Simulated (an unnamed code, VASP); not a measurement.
BP: VASP beside the unnamed code

Contents of INCAR:

```
  PREC = Accurate
  ENCUT = 500
  EDIFF = 1E-6
  ISMEAR = 0
  SIGMA = 0.1
  LREAL = F
  LASPH = T
  NELM = 120
  ALGO = Normal
  ISIF = 2
  LWAVE = F
  LCHARG = F
  GGA = PE
  NBANDS = 16
  GGA_COMPAT = F
```

KPOINTS

```
regular mesh
0
Gamma
  6 6 4
```

The input POSCAR:

```
BP
1.0
    2.8965408200      0.0000000000      0.0000000000
   -1.4482704100      2.5084779300      0.0000000000
    0.0000000000      0.0000000000      6.2565281700
B P
2 2
Direct
    0.0000000000      0.0000000000      0.0000000000
    0.0000000000      0.0000000000      0.5000000000
    0.3333333300      0.6666666700      0.2500000000
    0.6666666700      0.3333333300      0.7500000000
```

Input for the unnamed code:

```yaml
crystal:
  lattice:
    - [2.89654082, 0.0, 0.0]
    - [-1.44827041, 2.50847793, 0.0]
    - [0.0, 0.0, 6.25652817]
  atoms:
    - { symbol: B, position: [0.0, 0.0, 0.0] }
    - { symbol: B, position: [0.0, 0.0, 0.5] }
    - { symbol: P, position: [0.33333333, 0.66666667, 0.25] }
    - { symbol: P, position: [0.66666667, 0.33333333, 0.75] }
basis:
  ecutwfc: 420
kpoints:
  mp_grid: { grid: [6, 6, 4] }
hamiltonian:
  xc: pbe
scf:
  occupations: { method: gaussian, width: 0.1 }
  lower_state_search: "off"
output:
  forces: true
  stress: true
  eigenvalues: true
```

Change from the starting cell: ordered vacancies on the anion sites of aluminium diboride (P6_3/mmc, No. 194).

Alike in both runs: task single point; functional PBE; k mesh 6 × 6 × 4; occupations gaussian, width 0.1 eV; no spin polarisation.

|  | VASP | unnamed code |
| --- | --- | --- |
| version | VASP 6.6.1 | unnamed code |
| potentials or method | VASP PAW PBE potentials, release 64 (B, P) | scalar-relativistic, plane waves, PAW |
| plane-wave cutoff (eV) | 500 | 420 |
| valence electrons in the cell | 16 | 16 |

VASP gave:

| Item | Value |
| --- | --- |
| gap on the k mesh at the Fermi level (eV) | none |
| pressure (GPa) | -15.1 |
| traceless stress, the component that is largest in VASP (GPa) | -26.97 |

Q: Which values does the unnamed code return?

A: gap on the k mesh at the Fermi level (eV): none; pressure (GPa): -14.9; traceless stress, the component that is largest in VASP (GPa): -26.98.

A gap of «none» marks a metal or a gap that the smearing closes. The functional is the same, so the differences come from potentials, cutoffs and numerics.

The k mesh is coarse, so the values compare programs but aren't converged.

How long it took:

- unnamed code: 1.4 s of wall time on 1 thread of an Intel Xeon Platinum 8259CL (Skylake/Cascade Lake), started by `dft run input.yaml --threads 1 --pin off --max-ram 2048MiB --backend cpu --events-out ev --progress --plain --runs-dir out`.

Each run was timed once on a host shared with other jobs, which can slow it. A run may also have computed things that aren't shown. The unnamed code was a development build.
